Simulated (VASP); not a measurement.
# NaH12C6Cl in VASP: a series of runs

The runs below take NaH12C6Cl through single point, with PBE+D3(BJ).

Program: VASP 6.6.1. These are calculated values, not measurements. Logs are shortened: lines on timing, memory, paths and dates and some standing lists are left out, and cuts for length are marked.

**1. The cell of the first run**

The cell holds a disordered packing, 40 atoms: a = 8.783 Å, b = 8.783 Å, c = 8.783 Å, α = 90.00°, β = 90.00°, γ = 90.00°.

**2. Single point, PBE+D3(BJ)**

File INCAR:

```
PREC = Accurate
ENCUT = 520
EDIFF = 1E-6
ISMEAR = -1
SIGMA = 0.05
LREAL = Auto
LASPH = T
NELM = 120
ALGO = Normal
ISIF = 2
LWAVE = F
LCHARG = T
GGA = PE
IVDW = 12
LELF = T
LVHAR = T
NBANDS = 76
GGA_COMPAT = F
```

File KPOINTS:

```
regular mesh
0
Gamma
  1 1 1
```

File POSCAR:

```
NaH12C6Cl
1.0
    8.7833020000      0.0000000000      0.0000000000
    0.0000000000      8.7833020000      0.0000000000
    0.0000000000      0.0000000000      8.7833020000
Na Cl C H
2 2 12 24
Direct
    0.8060408261      0.0293966893      0.6701352179
    0.7483062748      0.9303676453      0.1297348082
    0.6125600600      0.0117951085      0.8857261199
    0.8778361486      0.9533430594      0.4049615964
    0.2940238193      0.5659830437      0.8511149907
    0.3359442724      0.4808100644      0.9645575206
    0.7441278918      0.3251510651      0.2499743263
    0.7300898910      0.3617659964      0.1000534879
    0.2993179558      0.3488892902      0.4391514717
    0.1700044015      0.3503124451      0.3609234887
    0.0298748694      0.2811812687      0.8877754630
    0.0631425402      0.2222968082      0.7514030600
    0.4298041898      0.7414409752      0.2945816960
    0.4436144858      0.7933121279      0.1515147720
    0.8062685309      0.5823094777      0.6628942054
    0.6633268445      0.6060590880      0.6269168474
    0.2258034621      0.6688373006      0.8733503641
    0.3415230400      0.5572164090      0.7422037862
    0.2885133632      0.4856943323      1.0729108483
    0.4042329411      0.3787527743      0.9451343014
    0.7672968549      0.4186921957      0.3301264149
    0.7282682526      0.2078944798      0.2796670318
    0.7470766689      0.4788745736      0.0550931757
    0.7195130032      0.2770711971      0.0126490015
    0.3115684739      0.4044037197      0.5501461751
    0.3871436961      0.2684525706      0.4013524754
    0.0668313580      0.4200128835      0.4112348636
    0.1510024362      0.2792685484      0.2561906672
   -0.0389602908      0.3789121677      0.9136768837
    0.0821558908      0.2226155949      0.9795746520
    0.0054535299      0.2732799123      0.6525108666
    0.1481105853      0.1344710679      0.7372512069
    0.4294284769      0.8219118505      0.3873827861
    0.4323772540      0.6232963412      0.3171130857
    0.4381723411      0.9151228092      0.1237803277
    0.4499332939      0.7231335095      0.0554575033
    0.8784623368      0.6699758246      0.7150499892
    0.8704129723      0.4736487485      0.6513154165
    0.6051596541      0.7088336482      0.6579188556
    0.5843246651      0.5161270784      0.5790874548
```

Potentials or basis: VASP PAW PBE potentials, release 64 (Na_pv, Cl, C, H).

Command:

```bash
> cat potpaw_PBE.64/Na_pv/POTCAR potpaw_PBE.64/Cl/POTCAR potpaw_PBE.64/C/POTCAR potpaw_PBE.64/H/POTCAR > POTCAR
> mpirun -np 1 vasp_gam > vasp.out
```

OUTCAR:

```text
PREC = Accurate
   ENCUT = 520
   EDIFF = 1E-6
   ISMEAR = -1
   LREAL = Auto
   LASPH = T
   NELM = 120
   ISIF = 2
   GGA = PE
   IVDW = 12
 IVDW          = 12

 ion  position               nearest neighbor table
   1  0.806  0.029  0.670-   4 2.50   3 2.55
   2  0.748  0.930  0.130-   3 2.55   4 2.68
   3  0.613  0.012  0.886-   1 2.55   2 2.55
   4  0.878  0.953  0.405-   1 2.50   2 2.68
   5  0.294  0.566  0.851-  18 1.05  17 1.10   6 1.30
   6  0.336  0.481  0.965-  19 1.04  20 1.09   5 1.30
   7  0.744  0.325  0.250-  22 1.07  21 1.10   8 1.36
   8  0.730  0.362  0.100-  24 1.07  23 1.11   7 1.36
   9  0.299  0.349  0.439-  25 1.10  26 1.10  10 1.33
  10  0.170  0.350  0.361-  28 1.12  27 1.18   9 1.33
  11  0.030  0.281  0.888-  30 1.06  29 1.07  12 1.34
  12  0.063  0.222  0.751-  32 1.08  31 1.10  11 1.34
  13  0.430  0.741  0.295-  34 1.06  33 1.08  14 1.34
  14  0.444  0.793  0.152-  36 1.05  35 1.10  13 1.34
  15  0.806  0.582  0.663-  37 1.10  38 1.11  16 1.31
  16  0.663  0.606  0.627-  39 1.07  40 1.13  15 1.31
  17  0.226  0.669  0.873-   5 1.10
  18  0.342  0.557  0.742-   5 1.05
  19  0.289  0.486  0.073-   6 1.04
  20  0.404  0.379  0.945-   6 1.09
  21  0.767  0.419  0.330-   7 1.10
  22  0.728  0.208  0.280-   7 1.07
[... 16 lines left out ...]
  39  0.605  0.709  0.658-  16 1.07
  40  0.584  0.516  0.579-  16 1.13

  LATTYP: Found a simple cubic cell.
 ALAT       =     8.7833020000

  Lattice vectors:

 A1 = (   8.7833020000,   0.0000000000,   0.0000000000)
 A2 = (   0.0000000000,   8.7833020000,   0.0000000000)
 A3 = (   0.0000000000,   0.0000000000,   8.7833020000)

Analysis of symmetry for initial positions (statically):
=====================================================================
 Subroutine PRICEL returns:
 Original cell was already a primitive cell.

 Routine SETGRP: Setting up the symmetry group for a
 simple cubic supercell.

 Subroutine GETGRP returns: Found  1 space group operations
 (whereof  1 operations were pure point group operations)
 out of a pool of 48 trial point group operations.

The static configuration has the point symmetry C_1 .

Analysis of symmetry for dynamics (positions and initial velocities):
=====================================================================
 Subroutine PRICEL returns:
 Original cell was already a primitive cell.

 Routine SETGRP: Setting up the symmetry group for a
 simple cubic supercell.

 Subroutine GETGRP returns: Found  1 space group operations
 (whereof  1 operations were pure point group operations)
 out of a pool of 48 trial point group operations.

The dynamic configuration has the point symmetry C_1 .

 Subroutine INISYM returns: Found  1 space group operations
 (whereof  1 operations are pure point group operations),
 and found     1 'primitive' translations

----------------------------------------------------------------------------------------

                                     Primitive cell

  volume of cell :     677.6001

  direct lattice vectors                    reciprocal lattice vectors
     8.783302000  0.000000000  0.000000000     0.113852399  0.000000000  0.000000000
     0.000000000  8.783302000  0.000000000     0.000000000  0.113852399  0.000000000
     0.000000000  0.000000000  8.783302000     0.000000000  0.000000000  0.113852399

  length of vectors
     8.783302000  8.783302000  8.783302000     0.113852399  0.113852399  0.113852399

  position of ions in fractional coordinates (direct lattice)
     0.806040826  0.029396689  0.670135218
     0.748306275  0.930367645  0.129734808
     0.612560060  0.011795109  0.885726120
     0.877836149  0.953343059  0.404961596
     0.294023819  0.565983044  0.851114991
     0.335944272  0.480810064  0.964557521
[... 32 lines left out ...]
     0.605159654  0.708833648  0.657918856
     0.584324665  0.516127078  0.579087455

  ion indices of the primitive-cell ions
   primitive index   ion index
                 1           1
                 2           2
                 3           3
                 4           4
                 5           5
                 6           6
[... 32 lines left out ...]
                39          39
                40          40

----------------------------------------------------------------------------------------

 KPOINTS: regular mesh

Automatic generation of k-mesh.
 Grid dimensions read from file:
 generate k-points for:    1    1    1

 Generating k-lattice:

  Cartesian coordinates                     Fractional coordinates (reciprocal lattice)
     0.113852399  0.000000000  0.000000000     1.000000000  0.000000000  0.000000000
     0.000000000  0.113852399  0.000000000     0.000000000  1.000000000  0.000000000
     0.000000000  0.000000000  0.113852399     0.000000000  0.000000000  1.000000000

  Length of vectors
     0.113852399  0.113852399  0.113852399

  Shift w.r.t. Gamma in fractional coordinates (k-lattice)
     0.000000000  0.000000000  0.000000000

 Subroutine IBZKPT returns following result:
 ===========================================

 Found      1 irreducible k-points:

 Following reciprocal coordinates:
            Coordinates               Weight
  0.000000  0.000000  0.000000      1.000000
   k-points           NKPTS =      1   k-points in BZ     NKDIM =      1   number of bands    NBANDS=     76
   number of dos      NEDOS =    301   number of ions     NIONS =     40
   total plane-waves  NPLWV = 343000
   dimension x,y,z NGX =    70 NGY =   70 NGZ =   70
   dimension x,y,z NGXF=   140 NGYF=  140 NGZF=  140
   ions per type =               2   2  12  24
   NGX,Y,Z   is equivalent  to a cutoff of  13.25, 13.25, 13.25 a.u.
   NGXF,Y,Z  is equivalent  to a cutoff of  26.50, 26.50, 26.50 a.u.
 SYSTEM =  unknown system
   PREC   = accura    normal or accurate (medium, high low for compatibility)
   ISTART =      0    job   : 0-new  1-cont  2-samecut
   ICHARG =      2    charge: 1-file 2-atom 10-const
   ISPIN  =      1    spin polarized calculation?
   LNONCOLLINEAR =      F non collinear calculations
   LSORBIT =      F    spin-orbit coupling
   LASPH  =      T    aspherical Exc in radial PAW
   ENCUT  =  520.0 eV  38.22 Ry    6.18 a.u.  16.33 16.33 16.33*2*pi/ulx,y,z
   NELM   =    120;   NELMIN=  2; NELMDL= -5     # of ELM steps
   EDIFF  = 0.1E-05   stopping-criterion for ELM
   LREAL  =      T    real-space projection
   EDIFFG = 0.1E-04   stopping-criterion for IOM
   NSW    =      0    number of steps for IOM
   IBRION =     -1    ionic relax: 0-MD 1-quasi-New 2-CG
   NFREE  =      0    steps in history (QN), initial steepest desc. (CG)
   ISIF   =      2    stress and relaxation
   ISYM   =      2    0-nonsym 1-usesym 2-fastsym
   POTIM  = 0.5000    time-step for ionic-motion
   TEBEG  =    0.0;   TEEND  =   0.0 temperature during run
   PSTRESS=    0.0 pullay stress
   NELECT =     100.0000    total number of electrons
   NUPDOWN=      -1.0000    fix difference up-down
   EMIN   =  10.00;   EMAX   =-10.00  energy-range for DOS
   EFERMI =   0.00;   METHOD = LEGACY
   ISMEAR =    -1;   SIGMA  =   0.05  broadening in eV -4-tet -1-fermi 0-gaus
   EFERMI_NEDOS =   21; number of points for ismear=-14 and -15
   IALGO  =     38    algorithm
   IMIX   =      4    mixing-type and parameters
     AMIX     =   0.40;   BMIX     =  1.00
     AMIX_MAG =   1.60;   BMIX_MAG =  1.00
  volume/ion in A,a.u.               =      16.94       114.32
  Fermi-wavevector in a.u.,A,eV,Ry     =   0.865135  1.634867 10.183388  0.748458
  Thomas-Fermi vector in A             =   1.983333
   LORBIT       =      0    0 simple, 1 ext, 2 COOP (PROOUT), +10 PAW based schemes
   GGA     = PE    functional components
   LHFCALC =     F    Hartree Fock is set to
   AEXX    =    0.0000 exact exchange contribution
   IVDW    =    12    specifies the selected vdW correction
   LEPSILON=     F    determine dielectric tensor
   LRPA    =     F    only Hartree local field effects (RPA)
 non-spin polarized calculation
  energy-cutoff  :      520.00
  volume of cell :      677.60
 maximum number of plane-waves:      9139
 NGX is ok and might be reduce to    70

 number of electron     100.0000000 magnetization

 number of electron      99.9999994 magnetization

 Free energy of the ion-electron system (eV)
  ---------------------------------------------------
  ext. energy  EPLUGINS =         0.00000000
  ---------------------------------------------------
  free energy    TOTEN  =      -202.87260723 eV

  energy without entropy =     -202.87260723  energy(sigma->0) =     -202.87260723

 E-fermi :  -2.2364     XC(G=0):  -5.6235

 val. band max:       -3.4411335660   @ k =   0.0000   0.0000   0.0000
 cond. band min:       0.8774293153   @ k =   0.0000   0.0000   0.0000
 fundamental gap:      4.3185628812
 Fermi energy:        -2.2363551919

 k-point     1 :       0.0000    0.0000    0.0000
  band No.  band energies     occupation
      1     -25.6966      2.00000
      2     -25.6718      2.00000
      3     -25.5696      2.00000
      4     -25.3989      2.00000
      5     -25.3657      2.00000
      6     -25.2817      2.00000
[... 54 lines left out ...]
     61       2.9875      0.00000
     62       3.1333      0.00000
 [bands above 62 left out]

------------------------ aborting loop because EDIFF is reached ----------------------------------------

 Edisp (eV)   -1.69693

 E8    (eV) :    -0.4582

  FORCE on cell =-STRESS in cart. coord.  units (eV):
  Direction    XX          YY          ZZ          XY          YZ          ZX
  --------------------------------------------------------------------------------------
  -------------------------------------------------------------------------------------
  Total      -0.28844     1.37292     3.92273    -0.38133    -1.70526    -0.33603
  in kB      -0.68202     3.24626     9.27524    -0.90166    -4.03208    -0.79455
  external pressure =        3.95 kB  Pullay stress =        0.00 kB

 VOLUME and BASIS-vectors are now :
 -----------------------------------------------------------------------------
  energy-cutoff  :      520.00
  volume of cell :      677.60
      direct lattice vectors                 reciprocal lattice vectors
     8.783302000  0.000000000  0.000000000     0.113852399  0.000000000  0.000000000
     0.000000000  8.783302000  0.000000000     0.000000000  0.113852399  0.000000000
     0.000000000  0.000000000  8.783302000     0.000000000  0.000000000  0.113852399

 POSITION                                       TOTAL-FORCE (eV/Angst)
 -----------------------------------------------------------------------------------
      7.07970      0.25820      5.88600        -0.049002      0.058090      0.039707
      6.57260      8.17170      1.13950         0.036600     -0.058717      0.400734
      5.38030      0.10360      7.77960         0.150026      0.020894     -0.167672
      7.71030      8.37350      3.55690        -0.057526     -0.036359     -0.399427
      2.58250      4.97120      7.47560        -0.808543      2.270302      0.359084
      2.95070      4.22310      8.47200         0.800653     -2.314147     -0.465130
[... 32 lines left out ...]
      5.31530      6.22590      5.77870        -0.151942      0.764527     -0.040314
      5.13230      4.53330      5.08630         0.947426      0.659696      0.298307
 -----------------------------------------------------------------------------------
    total drift:                               -0.008077      0.018029      0.006779

  FREE ENERGIE OF THE ION-ELECTRON SYSTEM (eV)
  ---------------------------------------------------
  free  energy   TOTEN  =      -204.5695408171 eV

  energy  without entropy=     -204.5695408170  energy(sigma->0) =     -204.56954082
```

Run time: 3 min. Hardware: 1 thread of Intel Xeon (Emerald Rapids), shared host; peak memory 0.65 GiB.

What came out:

| Item | Value |
| --- | --- |
| Free energy | -204.5695 eV |
| Pressure | 0.4 GPa |
| Largest force | 2.583 eV/Å |
| Band gap on the k mesh | 4.32 eV |
| Dispersion energy per atom | -0.042 eV |

Forces in eV/Å, atoms in the order of the input:
```
Na  -0.049  0.058  0.040
Na   0.037 -0.059  0.401
Cl   0.150  0.021 -0.168
Cl  -0.058 -0.036 -0.399
C   -0.809  2.270  0.359
C    0.801 -2.314 -0.465
C   -0.297  1.533 -2.058
C    0.752  0.718  1.147
C    0.211 -0.887  0.046
C   -2.182  0.778  0.407
C    0.527 -0.863 -0.642
C   -1.123  1.124 -0.213
C    0.586  1.193 -1.085
C   -0.446  1.215  1.368
C    1.845 -0.624  0.509
C   -1.801 -1.315 -0.368
H   -0.095 -0.263 -0.230
H    0.491 -0.251 -1.546
H   -0.636  0.475  1.845
H    0.285  0.053 -0.018
H   -0.151 -0.619  0.171
H    0.146 -0.453  0.789
H   -0.177 -0.425  0.434
H   -0.440 -0.552 -0.358
H    0.079  0.047 -0.292
H    0.264  0.402  0.152
H    1.557 -1.094 -1.201
H    0.070  0.694  0.838
H   -0.432  0.217 -0.162
H    0.477 -0.078  1.285
H    0.567 -0.278 -0.224
H    0.024 -0.353 -0.181
H   -0.244  0.090  0.472
H   -0.048 -1.186  0.399
H    0.055 -0.103  0.211
H    0.114 -1.085 -1.166
H   -0.241  0.085 -0.068
H   -0.606  0.439 -0.288
H   -0.152  0.765 -0.040
H    0.947  0.660  0.298
```

Stress tensor (GPa, compression positive):
```
-0.07 -0.09 -0.08
-0.09  0.32 -0.40
-0.08 -0.40  0.93
```

Caveat: the k points lie up to 0.72 Å⁻¹ apart.

(Continued in part 2 of 2.)
